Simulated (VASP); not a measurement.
# HgTe (I-4m2) in VASP: further runs

Runs on HgTe. Level: PBE. Tasks: single point.

Everything below comes from runs of VASP 6.6.1. Logs are shortened: lines on timing, memory, paths and dates and some standing lists are left out, and cuts for length are marked.

### Step 1. The cell of the first run

The structure is tetragonal, space group I-4m2 (No. 119). The conventional cell has a = 4.584 Å, b = 4.584 Å, c = 6.816 Å, α = 90.00°, β = 90.00°, γ = 90.00°. Hg (site symmetry -4m2) has 4 Te at 2.86 Å within 3.8 Å. Te (site symmetry -4m2) has 4 Hg at 2.86 Å within 3.8 Å.

### Step 2. Single point, PBE (strain -0.025 along x and y, +0.025 along z)

Input file INCAR:

```
PREC = Accurate
ENCUT = 520
EDIFF = 1E-6
ISMEAR = 0
SIGMA = 0.15
LREAL = False
LASPH = True
NELM = 80
ALGO = Normal
ISIF = 2
LWAVE = False
LCHARG = True
GGA = PE
LELF = True
LVHAR = True
NBANDS = 16
```

Input file KPOINTS:

```
regular mesh
0
Gamma
  16 16 16
```

Input file POSCAR:

```
HgTe
1.0
    0.0000000000      3.2416781247      3.4079180285
    3.2416781247      0.0000000000      3.4079180285
    3.2416781247      3.2416781247      0.0000000000
Hg Te
1 1
Direct
    0.0000000000      0.0000000000      0.0000000000
    0.7500000000      0.7500000000      0.7500000000
```

Potentials or basis: VASP PAW PBE potentials, release 64 (Hg, Te).

The run is started by

```console
$ cat potpaw_PBE.64/Hg/POTCAR potpaw_PBE.64/Te/POTCAR > POTCAR
$ mpirun -np 1 vasp_std > vasp.out
```

OUTCAR:

```text
PREC = Accurate
   ENCUT = 520
   EDIFF = 1E-6
   ISMEAR = 0
   LREAL = False
   LASPH = True
   NELM = 80
   ISIF = 2
   GGA = PE

 ion  position               nearest neighbor table
   1  0.000  0.000  0.000-   2 2.86   2 2.86   2 2.86   2 2.86
   2  0.750  0.750  0.750-   1 2.86   1 2.86   1 2.86   1 2.86

  LATTYP: Found a body centered tetragonal cell.
 ALAT       =     4.5844251688
 C/A-ratio  =     1.4867373348

  Lattice vectors:

 A1 = (  -3.2416781247,   0.0000000000,   3.4079180285)
 A2 = (   3.2416781247,   0.0000000000,   3.4079180285)
 A3 = (   0.0000000000,   3.2416781247,  -3.4079180285)

Analysis of symmetry for initial positions (statically):
=====================================================================
 Subroutine PRICEL returns:
 Original cell was already a primitive cell.

 Routine SETGRP: Setting up the symmetry group for a
 body centered tetragonal supercell.

 Subroutine GETGRP returns: Found  8 space group operations
 (whereof  8 operations were pure point group operations)
 out of a pool of 16 trial point group operations.

The static configuration has the point symmetry D_2d.

Analysis of symmetry for dynamics (positions and initial velocities):
=====================================================================
 Subroutine PRICEL returns:
 Original cell was already a primitive cell.

 Routine SETGRP: Setting up the symmetry group for a
 body centered tetragonal supercell.

 Subroutine GETGRP returns: Found  8 space group operations
 (whereof  8 operations were pure point group operations)
 out of a pool of 16 trial point group operations.

The dynamic configuration has the point symmetry D_2d.

 Subroutine INISYM returns: Found  8 space group operations
 (whereof  8 operations are pure point group operations),
 and found     1 'primitive' translations

----------------------------------------------------------------------------------------

                                     Primitive cell

  volume of cell :      71.6241

  direct lattice vectors                    reciprocal lattice vectors
     0.000000000  3.241678125  3.407918029    -0.154241100  0.154241100  0.146717144
     3.241678125  0.000000000  3.407918029     0.154241100 -0.154241100  0.146717144
     3.241678125  3.241678125  0.000000000     0.154241100  0.154241100 -0.146717144

  length of vectors
     4.703443670  4.703443670  4.584425169     0.262881255  0.262881255  0.262881255

  position of ions in fractional coordinates (direct lattice)
     0.000000000  0.000000000  0.000000000
     0.750000000  0.750000000  0.750000000

  ion indices of the primitive-cell ions
   primitive index   ion index
                 1           1
                 2           2

----------------------------------------------------------------------------------------

 KPOINTS: regular mesh

Automatic generation of k-mesh.
 Grid dimensions read from file:
 generate k-points for:   16   16   16

 Generating k-lattice:

  Cartesian coordinates                     Fractional coordinates (reciprocal lattice)
    -0.009640069  0.009640069  0.009169821     0.062500000  0.000000000  0.000000000
     0.009640069 -0.009640069  0.009169821     0.000000000  0.062500000  0.000000000
     0.009640069  0.009640069 -0.009169821     0.000000000  0.000000000  0.062500000

  Length of vectors
     0.016430078  0.016430078  0.016430078

  Shift w.r.t. Gamma in fractional coordinates (k-lattice)
     0.000000000  0.000000000  0.000000000

 Subroutine IBZKPT returns following result:
 ===========================================

 Found    349 irreducible k-points:

 Following reciprocal coordinates:
            Coordinates               Weight
  0.000000  0.000000  0.000000      1.000000
  0.062500 -0.000000  0.000000      8.000000
  0.125000 -0.000000  0.000000      8.000000
  0.187500 -0.000000  0.000000      8.000000
  0.250000 -0.000000  0.000000      8.000000
  0.312500 -0.000000  0.000000      8.000000
[... 16 lines left out ...]
 -0.125000  0.062500  0.000000      8.000000
 -0.062500  0.062500  0.000000      4.000000
 [... further k-points ...]
   k-points           NKPTS =    349   k-points in BZ     NKDIM =    349   number of bands    NBANDS=     16
   number of dos      NEDOS =    301   number of ions     NIONS =      2
   total plane-waves  NPLWV =  46656
   dimension x,y,z NGX =    36 NGY =   36 NGZ =   36
   dimension x,y,z NGXF=    72 NGYF=   72 NGZF=   72
   ions per type =               1   1
   NGX,Y,Z   is equivalent  to a cutoff of  12.72, 12.72, 13.05 a.u.
   NGXF,Y,Z  is equivalent  to a cutoff of  25.45, 25.45, 26.11 a.u.
 SYSTEM =  unknown system
   PREC   = accura    normal or accurate (medium, high low for compatibility)
   ISTART =      0    job   : 0-new  1-cont  2-samecut
   ICHARG =      2    charge: 1-file 2-atom 10-const
   ISPIN  =      1    spin polarized calculation?
   LNONCOLLINEAR =      F non collinear calculations
   LSORBIT =      F    spin-orbit coupling
   LASPH  =      T    aspherical Exc in radial PAW
   ENCUT  =  520.0 eV  38.22 Ry    6.18 a.u.   8.75  8.75  8.52*2*pi/ulx,y,z
   NELM   =     80;   NELMIN=  2; NELMDL= -5     # of ELM steps
   EDIFF  = 0.1E-05   stopping-criterion for ELM
   LREAL  =      F    real-space projection
   EDIFFG = 0.1E-04   stopping-criterion for IOM
   NSW    =      0    number of steps for IOM
   IBRION =     -1    ionic relax: 0-MD 1-quasi-New 2-CG
   NFREE  =      0    steps in history (QN), initial steepest desc. (CG)
   ISIF   =      2    stress and relaxation
   ISYM   =      2    0-nonsym 1-usesym 2-fastsym
   POTIM  = 0.5000    time-step for ionic-motion
   TEBEG  =    0.0;   TEEND  =   0.0 temperature during run
   PSTRESS=    0.0 pullay stress
   NELECT =      18.0000    total number of electrons
   NUPDOWN=      -1.0000    fix difference up-down
   EMIN   =  10.00;   EMAX   =-10.00  energy-range for DOS
   EFERMI =   0.00;   METHOD = LEGACY
   ISMEAR =     0;   SIGMA  =   0.15  broadening in eV -4-tet -1-fermi 0-gaus
   EFERMI_NEDOS =   21; number of points for ismear=-14 and -15
   IALGO  =     38    algorithm
   IMIX   =      4    mixing-type and parameters
     AMIX     =   0.40;   BMIX     =  1.00
     AMIX_MAG =   1.60;   BMIX_MAG =  1.00
  volume/ion in A,a.u.               =      35.81       241.67
  Fermi-wavevector in a.u.,A,eV,Ry     =   1.033109  1.952292 14.521683  1.067314
  Thomas-Fermi vector in A             =   2.167339
   LORBIT       =      0    0 simple, 1 ext, 2 COOP (PROOUT), +10 PAW based schemes
   GGA     = PE    functional components
   LHFCALC =     F    Hartree Fock is set to
   AEXX    =    0.0000 exact exchange contribution
   IVDW    =     0    specifies the selected vdW correction
   LEPSILON=     F    determine dielectric tensor
   LRPA    =     F    only Hartree local field effects (RPA)
 non-spin polarized calculation
 Gauss-broadening in eV      SIGMA  =   0.15
  energy-cutoff  :      520.00
  volume of cell :       71.62
 maximum number of plane-waves:      1956
   NGX = 17   NGY = 17   NGZ = 17

 number of electron      18.0000001 magnetization

 Free energy of the ion-electron system (eV)
  ---------------------------------------------------
  ext. energy  EPLUGINS =         0.00000000
  ---------------------------------------------------
  free energy    TOTEN  =        -3.63981833 eV

  energy without entropy =       -3.63948587  energy(sigma->0) =       -3.63965210

 E-fermi :   2.6381     XC(G=0):  -8.4788

 val. band max:        2.5427844261   @ k =   0.0000   0.0000   0.0000
 cond. band min:       2.7512658727   @ k =   0.0625  -0.0000   0.0000
 fundamental gap:      0.2084814466
 Fermi energy:         2.6380550076

 k-point     1 :       0.0000    0.0000    0.0000
  band No.  band energies     occupation
      1      -9.0869      2.00000
      2      -4.5384      2.00000
      3      -4.5262      2.00000
      4      -4.5262      2.00000
      5      -4.0864      2.00000
      6      -4.0580      2.00000
[... 8 lines left out ...]
     15      11.5879      0.00000
     16      11.9947      0.00000

 k-point     2 :       0.0625   -0.0000    0.0000
  band No.  band energies     occupation
      1      -9.0694      2.00000
      2      -4.5338      2.00000
      3      -4.5212      2.00000
      4      -4.5194      2.00000
      5      -4.0865      2.00000
      6      -4.0589      2.00000
[... 8 lines left out ...]
     15      11.2837      0.00000
     16      11.8734      0.00000

 k-point     3 :       0.1250   -0.0000    0.0000
  band No.  band energies     occupation
      1      -9.0188      2.00000
      2      -4.5201      2.00000
      3      -4.5071      2.00000
      4      -4.4971      2.00000
      5      -4.0862      2.00000
      6      -4.0612      2.00000
[... 8 lines left out ...]
     15      10.9882      0.00000
     16      11.4428      0.00000

 k-point     4 :       0.1875   -0.0000    0.0000
  band No.  band energies     occupation
      1      -8.9412      2.00000
      2      -4.5002      2.00000
      3      -4.4866      2.00000
      4      -4.4526      2.00000
      5      -4.0842      2.00000
      6      -4.0637      2.00000
[... 8 lines left out ...]
     15      10.9232      0.00000
     16      11.1663      0.00000

 k-point     5 :       0.2500   -0.0000    0.0000
  band No.  band energies     occupation
      1      -8.8469      2.00000
      2      -4.4787      2.00000
      3      -4.4636      2.00000
      4      -4.3757      2.00000
      5      -4.0791      2.00000
      6      -4.0649      2.00000
[... 8 lines left out ...]
     15      10.9950      0.00000
     16      11.0921      0.00000

 k-point     6 :       0.3125   -0.0000    0.0000
  band No.  band energies     occupation
      1      -8.7494      2.00000
      2      -4.4597      2.00000
      3      -4.4421      2.00000
      4      -4.2571      2.00000
      5      -4.0696      2.00000
      6      -4.0637      2.00000
[... 8 lines left out ...]
     15      11.2462      0.00000
     16      11.2523      0.00000

 k-point     7 :       0.3750   -0.0000    0.0000
  band No.  band energies     occupation
      1      -8.6641      2.00000
      2      -4.4459      2.00000
      3      -4.4255      2.00000
      4      -4.1060      2.00000
      5      -4.0606      2.00000
      6      -4.0461      2.00000
[... 8 lines left out ...]
     15      11.6050      0.00000
     16      11.7206      0.00000

 k-point     8 :       0.4375   -0.0000    0.0000
  band No.  band energies     occupation
      1      -8.6057      2.00000
      2      -4.4378      2.00000
      3      -4.4153      2.00000
      4      -4.0610      2.00000
      5      -4.0572      2.00000
      6      -3.8995      2.00000
[... 8 lines left out ...]
     15      12.0682      0.00000
     16      12.2704      0.00000

 k-point     9 :       0.5000   -0.0000    0.0000
  band No.  band energies     occupation
      1      -8.5849      2.00000
      2      -4.4352      2.00000
      3      -4.4119      2.00000
      4      -4.0561      2.00000
      5      -4.0558      2.00000
      6      -3.8040      2.00000
[... 8 lines left out ...]
     15      12.3411      0.00000
     16      12.5529      0.00000
[... 172 lines left out ...]
 k-point    19 :      -0.3750    0.0625    0.0000
  band No.  band energies     occupation
      1      -8.6305      2.00000
      2      -4.4368      2.00000
      3      -4.4188      2.00000
      4      -4.0973      2.00000
      5      -4.0657      2.00000
      6      -3.9754      2.00000
[... 8 lines left out ...]
     15      11.4501      0.00000
     16      12.3891      0.00000

 k-point    20 :      -0.3125    0.0625    0.0000
  band No.  band energies     occupation
      1      -8.7064      2.00000
      2      -4.4476      2.00000
      3      -4.4353      2.00000
      4      -4.2140      2.00000
      5      -4.0710      2.00000
      6      -4.0411      2.00000
[... 8 lines left out ...]
     15      11.0260      0.00000
     16      11.8779      0.00000

 k-point    21 :      -0.2500    0.0625    0.0000
  band No.  band energies     occupation
      1      -8.7999      2.00000
      2      -4.4649      2.00000
      3      -4.4568      2.00000
      4      -4.3377      2.00000
      5      -4.0733      2.00000
      6      -4.0606      2.00000
[... 8 lines left out ...]
     15      10.7985      0.00000
     16      11.4554      0.00000

 k-point    22 :      -0.1875    0.0625    0.0000
  band No.  band energies     occupation
      1      -8.8957      2.00000
      2      -4.4872      2.00000
      3      -4.4800      2.00000
      4      -4.4237      2.00000
      5      -4.0720      2.00000
      6      -4.0716      2.00000
[... 8 lines left out ...]
     15      10.7965      0.00000
     16      11.2432      0.00000

 k-point    23 :      -0.1250    0.0625    0.0000
  band No.  band energies     occupation
      1      -8.9794      2.00000
      2      -4.5096      2.00000
      3      -4.5009      2.00000
      4      -4.4761      2.00000
      5      -4.0784      2.00000
      6      -4.0680      2.00000
[... 8 lines left out ...]
     15      11.0022      0.00000
     16      11.2717      0.00000

 k-point    24 :      -0.0625    0.0625    0.0000
  band No.  band energies     occupation
      1      -9.0398      2.00000
      2      -4.5257      2.00000
      3      -4.5156      2.00000
      4      -4.5062      2.00000
      5      -4.0828      2.00000
      6      -4.0631      2.00000
[... 8 lines left out ...]
     15      11.3763      0.00000
     16      11.4590      0.00000

 [... further k-points ...]
[... 5 lines left out ...]
  --------------------------------------------------------------------------------------
  -------------------------------------------------------------------------------------
  Total        0.5557441      0.5557441      0.2059349      0.0000000     -0.0000000      0.0000000
  in kB       12.4315863     12.4315863      4.6066116      0.0000000     -0.0000000      0.0000000
  external PRESSURE =       9.8232614 kB  Pullay stress =       0.0000000 kB

 VOLUME and BASIS-vectors are now :
 -----------------------------------------------------------------------------
  energy-cutoff  :      520.00
  volume of cell :       71.62
      direct lattice vectors                 reciprocal lattice vectors
     0.000000000  3.241678125  3.407918029    -0.154241100  0.154241100  0.146717144
     3.241678125  0.000000000  3.407918029     0.154241100 -0.154241100  0.146717144
     3.241678125  3.241678125  0.000000000     0.154241100  0.154241100 -0.146717144

 POSITION                                       TOTAL-FORCE (eV/Angst)
 -----------------------------------------------------------------------------------
      0.00000      0.00000      0.00000         0.000000      0.000000      0.000000
      4.86252      4.86252      5.11188        -0.000000     -0.000000     -0.000000
 -----------------------------------------------------------------------------------
    total drift:                               -0.000000     -0.000000      0.000000

  FREE ENERGIE OF THE ION-ELECTRON SYSTEM (eV)
  ---------------------------------------------------
  free  energy   TOTEN  =        -3.6398183319 eV

  energy  without entropy=       -3.6394858711  energy(sigma->0) =       -3.63965210
```

It took 4.8 min on 1 thread of Intel Xeon Platinum 8259CL at 2.50GHz (Skylake/Cascade Lake), shared host; peak memory 0.54 GiB.

Results:

| Property | Result |
| --- | --- |
| Free energy | -3.6398 eV |
| Pressure | 1.0 GPa |
| Band gap on the k mesh | zero (filled and empty bands touch) |

Stress tensor (GPa, compression positive):
```
1.24 0.00 0.00
0.00 1.24 0.00
0.00 0.00 0.46
```

Caveat: the cell differs from its parent crystal (strain -0.025 along x and y, +0.025 along z); semilocal functionals underestimate gaps, and a narrow one can read as zero; spin-orbit coupling is left out, which moves the levels of the heavy elements.

### Step 3. Single point, PBE (strain +0.000 along x and y, +0.025 along z)

Input file INCAR:

```
SYSTEM = HgTe
ALGO = Normal
EDIFF = 1E-6
ENCUT = 520
GGA = PE
ISIF = 2
ISMEAR = 0
LASPH = .TRUE.
LCHARG = .FALSE.
LREAL = .FALSE.
LWAVE = .FALSE.
NBANDS = 16
NELM = 100
PREC = Accurate
SIGMA = 0.15
```

Input file KPOINTS:

```
k-points
0
G
  16 16 16
  0 0 0
```

Input file POSCAR:

```
HgTe
1.0
    0.0000000000      3.3247980766      3.4079180285
    3.3247980766      0.0000000000      3.4079180285
    3.3247980766      3.3247980766      0.0000000000
Hg Te
1 1
Direct
    0.0000000000      0.0000000000      0.0000000000
    0.7500000000      0.7500000000      0.7500000000
```

Potentials or basis: VASP PAW PBE potentials, release 64 (Hg, Te).

The run is started by

```console
$ cat potpaw_PBE.64/Hg/POTCAR potpaw_PBE.64/Te/POTCAR > POTCAR
$ mpirun -np 1 vasp_std > vasp.out
```

Run time: 3.8 min. Hardware: 1 thread of Intel Xeon Platinum 8259CL at 2.50GHz (Skylake/Cascade Lake), shared host; peak memory 0.55 GiB.

It converged, with:

| Item | Value |
| --- | --- |
| Free energy | -3.6469 eV |
| Pressure | -0.7 GPa |
| Band gap on the k mesh | zero (filled and empty bands touch) |

Stress tensor (GPa, compression positive):
```
-0.61  0.00  0.00
 0.00 -0.61  0.00
 0.00  0.00 -1.01
```

Levels at points of the mesh, in eV from the Fermi level:
```tsv
k point	band 6	band 7	band 8	band 9	band 10	band 11	band 12	band 13
(0.00, 0.00, 0.00)	-6.49	-1.11	-0.18	-0.10	-0.10	4.28	4.28	4.29
(0.50, 0.00, 0.00)	-6.26	-4.94	-0.97	-0.87	0.57	4.94	5.06	6.63
(0.50, 0.50, 0.00)	-6.18	-5.06	-1.91	-1.91	1.88	2.70	7.62	8.28
(0.50, 0.00, 0.50)	-6.14	-4.95	-2.02	-1.97	1.72	2.61	7.76	8.21
```

Caveat: the cell differs from its parent crystal (strain +0.000 along x and y, +0.025 along z); semilocal functionals underestimate gaps, and a narrow one can read as zero; spin-orbit coupling is left out, which moves the levels of the heavy elements.

The gap in the log of VASP goes by the Fermi energy; the results here count the filled bands.